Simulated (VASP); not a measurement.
Nb6N7: single point with PBE+D3(BJ)

The system is Nb6N7, a slab with vacuum.

```
Nb N
1.0
     6.20116    0.00000    0.00000
    -3.10058    5.37036    0.00000
     0.00000    0.00000   25.42903
Nb N
12 14
Direct
  0.16667 0.33333 0.31460
  0.16667 0.83333 0.31460
  0.66667 0.33333 0.31460
  0.66667 0.83333 0.31460
  0.50000 0.50000 0.41416
  0.50000 0.00000 0.41416
  0.00000 0.50000 0.41416
  0.00000 0.00000 0.41416
  0.82554 0.65089 0.50969
  0.82797 0.15593 0.52700
  0.32536 0.65089 0.50969
  0.32824 0.15648 0.52707
  0.33333 0.16667 0.36438
  0.33333 0.66667 0.36438
  0.83333 0.16667 0.36438
  0.83333 0.66667 0.36438
  0.65667 0.31339 0.46348
  0.67592 0.85184 0.46336
  0.15673 0.31339 0.46348
  0.17601 0.85203 0.46340
  0.99715 0.49430 0.55207
  0.99494 0.98994 0.55630
  0.49732 0.49464 0.55224
  0.49500 0.98994 0.55630
  0.17705 0.85409 0.66868
  0.07497 0.64994 0.67310
```

```yaml
Program: VASP 6.6.1
Task: single point
Functional: PBE
Dispersion: D3(BJ)
Potentials_or_basis: VASP PAW PBE potentials, release 64 (Nb_sv, N)
Cutoff: 520 eV
k_mesh: 4 × 4 × 1
Occupations: gaussian, width 0.1 eV
Spin: no spin polarisation
```

| Quantity | Value |
| --- | --- |
| Largest force | 1.749 eV/Å |
| Band gap on the k mesh | zero (bands 113 and 114 overlap by 0.13 eV) |
| Dispersion energy per atom | -0.336 eV |

Forces on the atoms (eV/Å):
```
Nb   0.002 -0.162  0.554
Nb   0.000 -0.158  0.899
Nb  -0.002 -0.162  0.554
Nb   0.000 -0.162  0.897
Nb   0.000  0.552  0.735
Nb  -0.007 -0.212  0.152
Nb   0.000  0.559  0.748
Nb   0.007 -0.212  0.152
Nb  -0.008 -0.002  0.013
Nb   0.000 -0.004 -0.006
Nb   0.008 -0.002  0.013
Nb   0.000  0.001  0.001
N    0.000 -0.125 -1.025
N    0.000  0.108 -1.278
N    0.000 -0.128 -1.024
N    0.000  0.108 -1.278
N    0.000  0.000 -0.009
N    0.000 -0.002  0.000
N    0.000  0.000 -0.009
N    0.000 -0.008 -0.006
N    0.000 -0.003 -0.024
N    0.000  0.008 -0.014
N    0.000 -0.005 -0.029
N    0.000  0.008 -0.014
N    0.000  1.740 -0.178
N    0.000 -1.738  0.176
```

Levels at points of the mesh, in eV from the Fermi level:
```csv
k point,band 110,band 111,band 112,band 113,band 114,band 115,band 116,band 117
"(0.00, 0.00, 0.00)",-0.40,-0.26,0.07,0.07,0.12,0.37,0.40,0.69
"(0.50, 0.00, 0.00)",-0.33,-0.32,0.02,0.02,0.18,0.18,0.44,0.44
"(0.00, 0.50, 0.00)",-0.51,-0.19,-0.15,-0.01,0.07,0.38,0.47,0.52
```

It took 82 min on 1 thread of Oxide Virtual Turin-like Processor (shared host), peak memory 1.1 GiB.

Caveat: the standard files for N, O and F lose accuracy on very short bonds.
